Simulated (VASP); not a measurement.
# Mg: single point with r2SCAN

Mg:

```
CELL_PARAMETERS angstrom
3.27224 0.00000 0.00000
-1.63607 2.83381 0.00000
0.00000 0.00000 5.31249
ATOMIC_POSITIONS crystal
Mg 0.33333 0.66667 0.25000
Mg 0.66667 0.33333 0.75000
```

| Item | Value |
| --- | --- |
| Program | VASP 6.6.1 |
| Task | single point |
| Functional | r2SCAN |
| Potentials or basis | VASP PAW PBE potentials, release 64 (Mg) |
| Cutoff | 660 eV |
| k mesh | 8 × 8 × 5 |
| Occupations | gaussian, width 0.1 eV |
| Spin | no spin polarisation |

```
Pressure               : -3.1 GPa
Band gap on the k mesh : zero (bands 2 and 3 overlap by 2.21 eV)
```

Stress tensor (GPa, compression positive):
```
-3.20  0.00  0.00
 0.00 -3.20  0.00
 0.00  0.00 -2.93
```

Levels at points of the mesh, in eV from the Fermi level:
```csv
k point,band 1,band 2,band 3,band 4,band 5,band 6,band 7
"(0.00, 0.00, 0.00)",-7.09,-1.80,-1.20,11.29,11.29,11.30,11.30
"(0.50, 0.00, 0.00)",-2.25,-2.15,2.71,3.08,3.37,3.84,7.02
"(0.00, 0.50, 0.00)",-2.25,-2.15,2.71,3.08,3.37,3.84,7.02
```

Run time: 2.2 min on 1 thread of Intel Xeon 8481C, on a shared host, peak memory 0.21 GiB.

Caveat: the cell stands under tension; the PAW data sets were made with another functional, which shifts forces and pressure a little.
